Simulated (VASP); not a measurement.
Wanted: the native input for a VASP 6.6.1 run.

```yaml
Task: single point
Functional: PBE
Dispersion: D3(BJ)
Potentials_or_basis: VASP PAW PBE potentials, release 64 (Zr_sv, Se)
Cutoff: 400 eV
k_mesh: 9 × 9 × 1
Occupations: gaussian, width 0.1 eV
Spin: no spin polarisation
Dipole_correction: yes
Further_INCAR_settings: ALGO = Normal; EDIFF = 1e-06; NBANDS = 19; NELMDL = -8
```

The structure of ZrSe2 lies in POSCAR:

```
ZrSe2
1.0
    3.8376427291      0.0000000000      0.0000000000
   -1.9188213645      3.3234960940      0.0000000000
    0.0000000000      0.0000000000     21.2756153435
Zr Se
1 2
Direct
    0.0000000000      0.0000000000      0.2864219367
    0.3333333333      0.6666666667      0.3613341272
    0.6666666667      0.3333333333      0.2115097461
```

One way to write it, as run:

INCAR

```
SYSTEM = ZrSe2
PREC = Accurate
ENCUT = 400
EDIFF = 1E-6
ISMEAR = 0
SIGMA = 0.1
LREAL = .FALSE.
LASPH = .TRUE.
NELM = 120
ALGO = Normal
ISIF = 2
LWAVE = .FALSE.
LCHARG = .TRUE.
LDIPOL = .TRUE.
IDIPOL = 3
DIPOL = 0.5 0.5 0.286
GGA = PE
IVDW = 12
LELF = .TRUE.
LVHAR = .TRUE.
LVACPOTAV = .TRUE.
NBANDS = 19
GGA_COMPAT = .FALSE.
NELMDL = -8
```

KPOINTS

```
regular mesh
0
G
  9 9 1
  0 0 0
```

Potentials or basis: VASP PAW PBE potentials, release 64 (Zr_sv, Se).

Command:

```sh
$ cat potpaw_PBE.64/Zr_sv/POTCAR potpaw_PBE.64/Se/POTCAR > POTCAR
$ mpirun -np 1 vasp_std > vasp.out
```

It gave:

```yaml
Largest_force: 0.338 eV/Å
Band_gap_on_the_k_mesh: 0.57 eV (least direct gap 1.14 eV)
Dispersion_energy_per_atom: -0.261 eV
```

Caveat: semilocal functionals underestimate gaps, and a narrow one can read as zero.

Run time: 96 s on 1 thread of Intel Xeon 8481C, with other jobs on the host, peak memory 0.34 GiB.
